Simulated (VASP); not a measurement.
YN2, 3 atoms in the cell. The structure is monoclinic, space group P2/m (No. 10). The conventional cell has a = 3.421 Å, b = 3.185 Å, c = 3.451 Å, α = 90.00°, β = 119.14°, γ = 90.00°. Y (site symmetry 2/m) has 12 N at 2.54 to 2.56 Å and 8 Y at 3.19 to 3.48 Å within 3.5 Å. Within 2.6 Å of N (site symmetry m) lie 3 N at 1.98 to 2.01 Å and 6 Y at 2.54 to 2.56 Å. 

```yaml
Program: VASP 6.6.1
Task: single point
Functional: PBEsol
Potentials_or_basis: VASP PAW PBE potentials, release 64 (Y_sv, N)
Cutoff: 520 eV
k_mesh: 10 × 10 × 10
Occupations: gaussian, width 0.05 eV
Spin: no spin polarisation
Dipole_correction: no
Further_INCAR_settings: ALGO = Normal; EDIFF = 1e-06; NBANDS = 18
```

Potentials or basis: VASP PAW PBE potentials, release 64 (Y_sv, N).

The run is started by

```sh
$ cat potpaw_PBE.64/Y_sv/POTCAR potpaw_PBE.64/N/POTCAR > POTCAR
$ mpirun -np 1 vasp_std > vasp.out
```

Hardware: 1 thread of Intel Xeon 8259CL, with other jobs on the host.

Problem. How long does it take, and how much memory?

Solution. Run time: 4 min on 1 thread of Intel Xeon 8259CL, on a shared host, peak memory 0.32 GiB. Counts: scf iterations 13, k points 312.
